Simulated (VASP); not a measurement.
Set up this calculation in VASP 6.6.1, as the native input.

```
Task                   : single point
Functional             : PBEsol
Potentials or basis    : VASP PAW PBE potentials, release 64 (Ti_sv)
Cutoff                 : 500 eV
k mesh                 : 7 × 7 × 4
Occupations            : methfessel-paxton, width 0.1 eV
Spin                   : no spin polarisation
Dipole correction      : no
Further INCAR settings : ALGO = Normal; EDIFF = 1e-06; NBANDS = 19
```

The structure of Ti lies in POSCAR:

```
Ti
1.0
    2.8889204810      0.0000000000      0.0000000000
   -1.4444602405      2.5018785261      0.0000000000
    0.0000000000      0.0000000000      4.6359004670
Ti
2
Direct
    0.3333333333      0.6666666667      0.2500000000
    0.6666666667      0.3333333333      0.7500000000
```

These files were run (other wordings do the same):

INCAR

```
SYSTEM = Ti
ALGO     = Normal         ! electronic algorithm
EDIFF    = 1E-6           ! SCF threshold, eV
ENCUT    = 500            ! plane-wave cutoff, eV
GGA      = PS             ! functional
GGA_COMPAT= .False.      
ISIF     = 2              ! what is computed and relaxed
ISMEAR   = 1              ! smearing method
LASPH    = .True.         ! aspherical terms in the spheres
LCHARG   = .False.        ! write CHGCAR
LREAL    = .False.        ! projectors in reciprocal space
LWAVE    = .False.        ! write WAVECAR
NBANDS   = 19             ! bands
NELM     = 120            ! most SCF steps
PREC     = Accurate       ! precision mode
SIGMA    = 0.1            ! smearing width, eV
```

KPOINTS

```
k-points
0
Gamma
  7 7 4
  0 0 0
```

Potentials or basis: VASP PAW PBE potentials, release 64 (Ti_sv).

The run is started by

```bash
$ cat potpaw_PBE.64/Ti_sv/POTCAR > POTCAR
$ mpirun -np 1 vasp_std > vasp.out
```

It gave:

```
Pressure               : -0.4 GPa
Band gap on the k mesh : zero (bands 12 and 13 overlap by 1.00 eV)
```

Caveat: the PAW data sets were made with another functional, which shifts forces and pressure a little.

It took 11 s on 1 thread of Intel Xeon 8481C (shared host), peak memory 0.15 GiB.
